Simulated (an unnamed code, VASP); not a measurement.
# One calculation of Ge8Mo3W, two programs

```xyz
12
Lattice="2.3607 -4.1428 0.0000 2.3607 4.1428 0.0000 0.0000 0.0000 9.4426" Properties=species:S:1:pos:R:3 pbc="T T T"
Ge    2.3607   -1.3425    7.0861
Ge    2.3607    2.8011    4.7213
Ge    2.3607   -1.3425    2.3566
Ge    2.3607    2.8032    0.0000
Ge    2.3607    1.3425    7.0861
Ge    2.3607   -2.8011    4.7213
Ge    2.3607    1.3425    2.3566
Ge    2.3607   -2.8032    0.0000
Mo    0.0000    0.0000    7.0850
Mo    0.0000    0.0000    2.3576
Mo    2.3607    0.0000    0.0000
W     2.3607    0.0000    4.7213
```

Alike in both runs: task single point; functional PBE; k mesh 4 × 4 × 2; occupations gaussian, width 0.1 eV; no spin polarisation.

|  | VASP | unnamed code |
| --- | --- | --- |
| version | VASP 6.6.1 | unnamed code |
| potentials or method | VASP PAW PBE potentials, release 64 (Ge_d, Mo_sv, W_sv) | scalar-relativistic, plane waves, PAW |
| plane-wave cutoff (eV) | 520 | 420 |
| valence electrons in the cell | 168 | 168 |

|  | VASP | unnamed code | unnamed code less VASP |
| --- | --- | --- | --- |
| gap on the k mesh at the Fermi level (eV) | none | none | - |
| pressure (GPa) | 0.2 | 0.0 | -0.26 |
| traceless stress, the component that is largest in VASP (GPa) | -0.34 | -0.33 | +0.009 |
| rms of the force components (eV/Å) | 0.015 | 0.012 | -0.0023 |

Atom by atom the forces differ by 0.003 eV/Å (rms over components). A gap of «none» marks a metal or a gap that the smearing closes.

The k mesh is coarse, so the values compare programs but aren't converged. Spin-orbit coupling is off throughout.

How long it took:

|  | VASP | unnamed code |
| --- | --- | --- |
| wall time | not given | 1.2 s |
| run on | 1 core | 4 threads |
| processor | AMD EPYC 7R13 (Zen 3) | AMD EPYC 9R45 (Zen 5) |
| launch command | `mpirun -np 1 vasp_std > vasp.out` | `dft run input.yaml --threads 4 --pin off --max-ram 8192MiB --backend cpu --events-out ev --progress --plain --runs-dir out` |

Each run was timed once on a host shared with other jobs, which can slow it. A time includes anything else that the run computed. The unnamed code was a development build. These times show the scale of the cost.
